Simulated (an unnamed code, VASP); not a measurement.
**ZnSe in VASP and in the unnamed code**

Contents of INCAR:

```
SYSTEM = ZnSe
ALGO = Normal
EDIFF = 1E-7
EDIFFG = -0.005
ENCUT = 600
GGA = PE
IBRION = 2
ISIF = 3
ISMEAR = -1
LASPH = .TRUE.
LCHARG = .FALSE.
LREAL = .FALSE.
LWAVE = .FALSE.
NELM = 80
NSW = 60
PREC = Accurate
SIGMA = 0.08
```

Contents of KPOINTS:

```
k-points
0
G
  15 15 15
  0 0 0
```

POSCAR

```
ZnSe
1.0
    2.8798249876      0.0000000000      0.0000000000
    0.0000000000      2.8798249876      0.0000000000
    0.0000000000      0.0000000000      2.8798249876
Zn Se
1 1
Direct
    0.0000000000      0.0000000000      0.0000000000
    0.5000000000      0.5000000000      0.5000000000
```

Input for the unnamed code:

```yaml
crystal:
  lattice:
    - [2.8798249876, 0.0, 0.0]
    - [0.0, 2.8798249876, 0.0]
    - [0.0, 0.0, 2.8798249876]
  atoms:
    - { symbol: Zn, position: [0.0, 0.0, 0.0] }
    - { symbol: Se, position: [0.5, 0.5, 0.5] }
kpoints:
  mp_grid: { grid: [15, 15, 15] }
scf:
  occupations: { method: fermi_dirac, width: 0.08 }
hamiltonian:
  xc: pbe
  pseudopotentials: { kind: paw }
output:
  forces: true
  stress: true
relax:
  f_tol: 0.005
  max_steps: 40
  cell: {}
```

Alike in both runs: task relaxation of cell and atoms; functional PBE; k mesh 15 × 15 × 15; occupations fermi-dirac, width 0.08 eV; no spin polarisation.

|  | VASP | unnamed code |
| --- | --- | --- |
| version | VASP 6.6.1 | unnamed code |
| potentials or method | VASP PAW PBE potentials, release 64 (Zn, Se) | PAW with the unnamed code's default frozen-core files, scalar-relativistic |
| plane-wave cutoff (eV) | 600 | 420 |
| valence electrons in the cell | 18 | 28 |

|  | VASP | unnamed code | unnamed code less VASP |
| --- | --- | --- | --- |
| relaxed volume (Å³/atom) | 18.86 | 18.85 | -0.005 |
| relaxed length of the cell vector where the two differ most in proportion (Å) | 3.354 | 3.353 | -0.0003 |

VASP's potentials hold 18 valence electrons a cell and the unnamed code's 28, so a difference there can come from the potentials and not from the codes.

Noted on VASP's run: the volume moved by over 15 %.

Cost of the runs:

- unnamed code: 40 s of wall time on 1 thread of an Arm Neoverse V1, started by `dft run input.yaml --threads 1 --pin off --max-ram 2048MiB --backend cpu --events-out ev --progress --plain --runs-dir out`.

Each time is that of a single run on a shared host, so it is rough. The unnamed code's time covers its whole relaxation, of 11 steps. The unnamed code was a development build.
